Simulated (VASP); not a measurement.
Input of a VASP 6.6.1 run:

File INCAR:

```
SYSTEM = SrO
ALGO = Normal
EDIFF = 1E-8
ENCUT = 600
GGA = PS
IBRION = 6
ISIF = 3
ISMEAR = 0
LASPH = .True.
LCHARG = .False.
LREAL = .False.
LWAVE = .False.
NBANDS = 15
NELM = 100
NFREE = 2
NSW = 1
POTIM = 0.015
PREC = Accurate
SIGMA = 0.01
```

The input KPOINTS:

```
k-points
0
Gamma
  8 8 8
  0 0 0
```

Contents of POSCAR:

```
SrO
1.0
    0.0000000000      2.5281230563      2.5281230563
    2.5281230563      0.0000000000      2.5281230563
    2.5281230563      2.5281230563      0.0000000000
Sr O
1 1
Direct
    0.5000000000      0.5000000000      0.5000000000
    0.0000000000      0.0000000000      0.0000000000
```

Potentials or basis: VASP PAW PBE potentials, release 64 (Sr_sv, O).

Run with:

```console
$ cat potpaw_PBE.64/Sr_sv/POTCAR potpaw_PBE.64/O/POTCAR > POTCAR
$ mpirun -np 1 vasp_std > vasp.out
```

**Question.** What does it give for the elastic constants C11, C12, C44?

**Answer.** 233, 55, 54 GPa.

**Question.** Predict the Voigt bulk modulus.

**Answer.** 115 GPa.

**Question.** Estimate the highest phonon frequency at Γ, LO-TO splitting left out.

**Answer.** 234 cm⁻¹.

Phonon frequencies in cm⁻¹ (negative: imaginary):
```
              q point        frequencies
(0.000, 0.000, 0.000)  0 0 0 234 234 234
```

Pressure term: the cell is under a pressure of 4.7 GPa, the mean of the first three numbers on the first "in kB" line of OUTCAR. By convention, VASP's IBRION = 6 tables give the curvature of the energy in logarithmic strain, while the moduli and stability follow from the slopes of stress against strain. In a stressed cell the two differ by the pressure in the nine constants of the upper-left block (C11, C12, …, C33). So 4.7 GPa was added to those nine, and the others, such as C44, are unchanged. That makes C11 233 GPa in place of 228, and the Voigt bulk modulus 115 GPa in place of 110.

Caveat: the cell is under stress, which shifts elastic constants; the PAW data sets were made with another functional, which shifts forces and pressure a little.

Timing: the PBEsol elastic-constant run behind this (2 atoms in its input) took 20 min (wall time) on one MPI rank of Intel Xeon 8259CL. The host was shared with other jobs, which can slow a run.
